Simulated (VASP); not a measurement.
# In in VASP: single point with PBEsol

Aim: the single point of In with PBEsol.

All numbers are computed with VASP 6.6.1; they aren't measurements. Logs are shortened: lines on timing, memory, paths and dates and some standing lists are left out, and cuts for length are marked.

### Step 1. The cell of the first run

The cell holds a sublattice, 1 atom: a = 4.220 Å, b = 4.220 Å, c = 5.067 Å, α = 114.61°, β = 114.61°, γ = 90.00°.

### Step 2. Single point, PBEsol

Input file INCAR:

```
PREC     = Accurate       # precision mode
ENCUT    = 400            # plane-wave cutoff, eV
EDIFF    = 1E-6           # SCF threshold, eV
ISMEAR   = 0              # smearing method
SIGMA    = 0.1            # smearing width, eV
LREAL    = F              # projectors in reciprocal space
LASPH    = T              # aspherical terms in the spheres
NELM     = 120            # most SCF steps
ALGO     = Normal         # electronic algorithm
ISIF     = 2              # what is computed and relaxed
LWAVE    = F              # write WAVECAR
LCHARG   = T              # write CHGCAR
GGA      = PS             # functional
LELF     = T              # ELF
LVHAR    = T            
NBANDS   = 12             # bands
GGA_COMPAT= F
```

Input file KPOINTS:

```
Automatic mesh
0
Gamma
  10 10 10
```

Input file POSCAR:

```
In
1.0
    4.2197300000      0.0000000000      0.0000000000
    0.0000000000      4.2197300000      0.0000000000
   -2.1098650000     -2.1098650000      4.0947720000
In
1
Direct
    0.0000000000      0.0000000000      0.0000000000
```

Potentials or basis: VASP PAW PBE potentials, release 64 (In_d).

Command:

```
cat potpaw_PBE.64/In_d/POTCAR > POTCAR
mpirun -np 1 vasp_std > vasp.out
```

OUTCAR:

```text
PREC = Accurate
   ENCUT = 400
   EDIFF = 1E-6
   ISMEAR = 0
   LREAL = F
   LASPH = T
   NELM = 120
   ISIF = 2
   GGA = PS

 ion  position               nearest neighbor table
   1  0.000  0.000  0.000-

  LATTYP: Found a body centered tetragonal cell.
 ALAT       =     4.2197300000
 C/A-ratio  =     1.9407744097

  Lattice vectors:

 A1 = (   2.1098650000,  -2.1098650000,  -4.0947720000)
 A2 = (  -2.1098650000,   2.1098650000,  -4.0947720000)
 A3 = (   2.1098650000,   2.1098650000,   4.0947720000)

Analysis of symmetry for initial positions (statically):
=====================================================================
 Subroutine PRICEL returns:
 Original cell was already a primitive cell.

 Routine SETGRP: Setting up the symmetry group for a
 body centered tetragonal supercell.

 Subroutine GETGRP returns: Found 16 space group operations
 (whereof 16 operations were pure point group operations)
 out of a pool of 16 trial point group operations.

The static configuration has the point symmetry D_4h.

Analysis of symmetry for dynamics (positions and initial velocities):
=====================================================================
 Subroutine PRICEL returns:
 Original cell was already a primitive cell.

 Routine SETGRP: Setting up the symmetry group for a
 body centered tetragonal supercell.

 Subroutine GETGRP returns: Found 16 space group operations
 (whereof 16 operations were pure point group operations)
 out of a pool of 16 trial point group operations.

The dynamic configuration has the point symmetry D_4h.

 Subroutine INISYM returns: Found 16 space group operations
 (whereof 16 operations are pure point group operations),
 and found     1 'primitive' translations

----------------------------------------------------------------------------------------

                                     Primitive cell

  volume of cell :      72.9120

  direct lattice vectors                    reciprocal lattice vectors
     4.219730000  0.000000000  0.000000000     0.236981987  0.000000000  0.122106921
     0.000000000  4.219730000  0.000000000     0.000000000  0.236981987  0.122106921
    -2.109865000 -2.109865000  4.094772000     0.000000000  0.000000000  0.244213841

  length of vectors
     4.219730000  4.219730000  5.066578566     0.266590627  0.266590627  0.244213841

  position of ions in fractional coordinates (direct lattice)
     0.000000000  0.000000000  0.000000000

  ion indices of the primitive-cell ions
   primitive index   ion index
                 1           1

----------------------------------------------------------------------------------------

 KPOINTS: Automatic mesh

Automatic generation of k-mesh.
 Grid dimensions read from file:
 generate k-points for:   10   10   10

 Generating k-lattice:

  Cartesian coordinates                     Fractional coordinates (reciprocal lattice)
     0.023698199  0.000000000  0.012210692     0.100000000  0.000000000 -0.000000000
     0.000000000  0.023698199  0.012210692     0.000000000  0.100000000 -0.000000000
     0.000000000  0.000000000  0.024421384     0.000000000  0.000000000  0.100000000

  Length of vectors
     0.026659063  0.026659063  0.024421384

  Shift w.r.t. Gamma in fractional coordinates (k-lattice)
     0.000000000  0.000000000  0.000000000

 Subroutine IBZKPT returns following result:
 ===========================================

 Found    102 irreducible k-points:

 Following reciprocal coordinates:
            Coordinates               Weight
  0.000000  0.000000  0.000000      1.000000
  0.100000  0.000000 -0.000000      8.000000
  0.200000  0.000000 -0.000000      8.000000
  0.300000  0.000000 -0.000000      8.000000
  0.400000  0.000000 -0.000000      8.000000
  0.500000  0.000000 -0.000000      4.000000
[... 16 lines left out ...]
  0.300000  0.300000 -0.000000      8.000000
  0.400000  0.300000 -0.000000     16.000000
 [... further k-points ...]
   k-points           NKPTS =    102   k-points in BZ     NKDIM =    102   number of bands    NBANDS=     12
   number of dos      NEDOS =    301   number of ions     NIONS =      1
   total plane-waves  NPLWV =  28224
   dimension x,y,z NGX =    28 NGY =   28 NGZ =   36
   dimension x,y,z NGXF=    56 NGYF=   56 NGZF=   72
   ions per type =               1
   NGX,Y,Z   is equivalent  to a cutoff of  11.03, 11.03, 11.81 a.u.
   NGXF,Y,Z  is equivalent  to a cutoff of  22.06, 22.06, 23.62 a.u.
 SYSTEM =  unknown system
   PREC   = accura    normal or accurate (medium, high low for compatibility)
   ISTART =      0    job   : 0-new  1-cont  2-samecut
   ICHARG =      2    charge: 1-file 2-atom 10-const
   ISPIN  =      1    spin polarized calculation?
   LNONCOLLINEAR =      F non collinear calculations
   LSORBIT =      F    spin-orbit coupling
   LASPH  =      T    aspherical Exc in radial PAW
   ENCUT  =  400.0 eV  29.40 Ry    5.42 a.u.   6.88  6.88  8.26*2*pi/ulx,y,z
   NELM   =    120;   NELMIN=  2; NELMDL= -5     # of ELM steps
   EDIFF  = 0.1E-05   stopping-criterion for ELM
   LREAL  =      F    real-space projection
   EDIFFG = 0.1E-04   stopping-criterion for IOM
   NSW    =      0    number of steps for IOM
   IBRION =     -1    ionic relax: 0-MD 1-quasi-New 2-CG
   NFREE  =      0    steps in history (QN), initial steepest desc. (CG)
   ISIF   =      2    stress and relaxation
   ISYM   =      2    0-nonsym 1-usesym 2-fastsym
   POTIM  = 0.5000    time-step for ionic-motion
   TEBEG  =    0.0;   TEEND  =   0.0 temperature during run
   PSTRESS=    0.0 pullay stress
   NELECT =      13.0000    total number of electrons
   NUPDOWN=      -1.0000    fix difference up-down
   EMIN   =  10.00;   EMAX   =-10.00  energy-range for DOS
   EFERMI =   0.00;   METHOD = LEGACY
   ISMEAR =     0;   SIGMA  =   0.10  broadening in eV -4-tet -1-fermi 0-gaus
   EFERMI_NEDOS =   21; number of points for ismear=-14 and -15
   IALGO  =     38    algorithm
   IMIX   =      4    mixing-type and parameters
     AMIX     =   0.40;   BMIX     =  1.00
     AMIX_MAG =   1.60;   BMIX_MAG =  1.00
  volume/ion in A,a.u.               =      72.91       492.03
  Fermi-wavevector in a.u.,A,eV,Ry     =   0.921417  1.741226 11.551475  0.849009
  Thomas-Fermi vector in A             =   2.046831
   LORBIT       =      0    0 simple, 1 ext, 2 COOP (PROOUT), +10 PAW based schemes
   GGA     = PS    functional components
   LHFCALC =     F    Hartree Fock is set to
   AEXX    =    0.0000 exact exchange contribution
   IVDW    =     0    specifies the selected vdW correction
   LEPSILON=     F    determine dielectric tensor
   LRPA    =     F    only Hartree local field effects (RPA)
 non-spin polarized calculation
 Gauss-broadening in eV      SIGMA  =   0.10
  energy-cutoff  :      400.00
  volume of cell :       72.91
 maximum number of plane-waves:      1344
   NGX = 13   NGY = 13   NGZ = 17

 number of electron      13.0000007 magnetization

 Free energy of the ion-electron system (eV)
  ---------------------------------------------------
  ext. energy  EPLUGINS =         0.00000000
  ---------------------------------------------------
  free energy    TOTEN  =        -1.59676563 eV

  energy without entropy =       -1.58671590  energy(sigma->0) =       -1.59174077

 E-fermi :   0.5651     XC(G=0):  -6.3445

 val. band max:        0.5599814951   @ k =  -0.3000  -0.4000   0.1000
 cond. band min:       0.5926004368   @ k =   0.3000   0.0000   0.1000
 fundamental gap:      0.0326189417
 Fermi energy:         0.5651410411

 k-point     1 :       0.0000    0.0000    0.0000
  band No.  band energies     occupation
      1     -14.4043      2.00000
      2     -14.3909      2.00000
      3     -14.3835      2.00000
      4     -14.3835      2.00000
      5     -14.3524      2.00000
      6      -5.1861      2.00000
      7       3.3486      0.00000
      8       4.4122      0.00000
      9       4.4122      0.00000
     10       5.5640      0.00000
     11       8.0602      0.00000
     12       8.0677      0.00000

 k-point     2 :       0.1000    0.0000   -0.0000
  band No.  band energies     occupation
      1     -14.4034      2.00000
      2     -14.3883      2.00000
      3     -14.3843      2.00000
      4     -14.3832      2.00000
      5     -14.3534      2.00000
      6      -5.1043      2.00000
      7       3.0891      0.00000
      8       3.7107      0.00000
      9       4.4343      0.00000
     10       6.0501      0.00000
     11       7.8396      0.00000
     12       8.0973      0.00000

 k-point     3 :       0.2000    0.0000   -0.0000
  band No.  band energies     occupation
      1     -14.4020      2.00000
      2     -14.3864      2.00000
      3     -14.3824      2.00000
      4     -14.3805      2.00000
      5     -14.3556      2.00000
      6      -4.8681      2.00000
      7       2.1089      0.00000
      8       3.1011      0.00000
      9       4.4985      0.00000
     10       6.1636      0.00000
     11       7.5629      0.00000
     12       8.1436      0.00000
[... 286 lines left out ...]
 k-point    23 :       0.3000    0.3000   -0.0000
  band No.  band energies     occupation
      1     -14.3920      2.00000
      2     -14.3871      2.00000
      3     -14.3863      2.00000
      4     -14.3654      2.00000
      5     -14.3564      2.00000
      6      -3.7843      2.00000
      7       0.9556      0.00000
      8       1.4221      0.00000
      9       2.4184      0.00000
     10       6.0224      0.00000
     11       7.6282      0.00000
     12       8.2114      0.00000

 k-point    24 :       0.4000    0.3000   -0.0000
  band No.  band energies     occupation
      1     -14.3917      2.00000
      2     -14.3881      2.00000
      3     -14.3861      2.00000
      4     -14.3681      2.00000
      5     -14.3492      2.00000
      6      -3.5198      2.00000
      7       0.5371      1.30812
      8       1.5326      0.00000
      9       2.3326      0.00000
     10       5.5451      0.00000
     11       7.2047      0.00000
     12       8.4763      0.00000

 [... further k-points ...]

------------------------ aborting loop because EDIFF is reached ----------------------------------------

  FORCE on cell =-STRESS in cart. coord.  units (eV):
  Direction    XX          YY          ZZ          XY          YZ          ZX
  --------------------------------------------------------------------------------------
  -------------------------------------------------------------------------------------
  Total       -1.6638504     -1.6638504     -1.1544335      0.0000000      0.0000000      0.0000000
  in kB      -36.5616515    -36.5616515    -25.3676634      0.0000000      0.0000000      0.0000000
  external PRESSURE =     -32.8303221 kB  Pullay stress =       0.0000000 kB

 VOLUME and BASIS-vectors are now :
 -----------------------------------------------------------------------------
  energy-cutoff  :      400.00
  volume of cell :       72.91
      direct lattice vectors                 reciprocal lattice vectors
     4.219730000  0.000000000  0.000000000     0.236981987  0.000000000  0.122106921
     0.000000000  4.219730000  0.000000000     0.000000000  0.236981987  0.122106921
    -2.109865000 -2.109865000  4.094772000     0.000000000  0.000000000  0.244213841

 POSITION                                       TOTAL-FORCE (eV/Angst)
 -----------------------------------------------------------------------------------
      0.00000      0.00000      0.00000        -0.000000     -0.000000      0.000000
 -----------------------------------------------------------------------------------
    total drift:                               -0.000000     -0.000000     -0.000000

  FREE ENERGIE OF THE ION-ELECTRON SYSTEM (eV)
  ---------------------------------------------------
  free  energy   TOTEN  =        -1.5967656349 eV

  energy  without entropy=       -1.5867159010  energy(sigma->0) =       -1.59174077
```

Wall time 44 s (1 thread of Intel Xeon (Emerald Rapids), shared host); peak memory 0.2 GiB.

Results:

| Quantity | Value |
| --- | --- |
| Free energy | -1.5968 eV |
| Pressure | -3.3 GPa |
| Band gap on the k mesh | zero (an odd number of electrons rules out a gap without spin polarisation) |

Stress tensor (GPa, compression positive):
```
-3.66  0.00  0.00
 0.00 -3.66  0.00
 0.00  0.00 -2.54
```

Levels at points of the mesh, in eV from the Fermi level:
| k point | band 2 | band 3 | band 4 | band 5 | band 6 | band 7 | band 8 | band 9 | band 10 | band 11 |
| --- | --- | --- | --- | --- | --- | --- | --- | --- | --- | --- |
| (0.00, 0.00, 0.00) | -14.96 | -14.95 | -14.95 | -14.92 | -5.75 | 2.78 | 3.85 | 3.85 | 5.00 | 7.50 |
| (0.50, 0.00, 0.00) | -14.96 | -14.95 | -14.93 | -14.92 | -4.53 | -0.88 | 1.94 | 4.15 | 4.51 | 7.72 |
| (0.50, 0.50, 0.00) | -14.95 | -14.95 | -14.94 | -14.90 | -3.71 | -0.10 | 0.90 | 2.09 | 3.80 | 4.75 |
| (0.00, 0.00, 0.50) | -14.96 | -14.94 | -14.94 | -14.92 | -4.95 | -0.90 | 3.05 | 3.05 | 5.24 | 6.01 |

Caveat: the PAW data sets were made with another functional, which shifts forces and pressure a little; spin-orbit coupling is left out, which moves the levels of the heavy elements.

The gap in the log of VASP goes by the Fermi energy; the results here count the filled bands.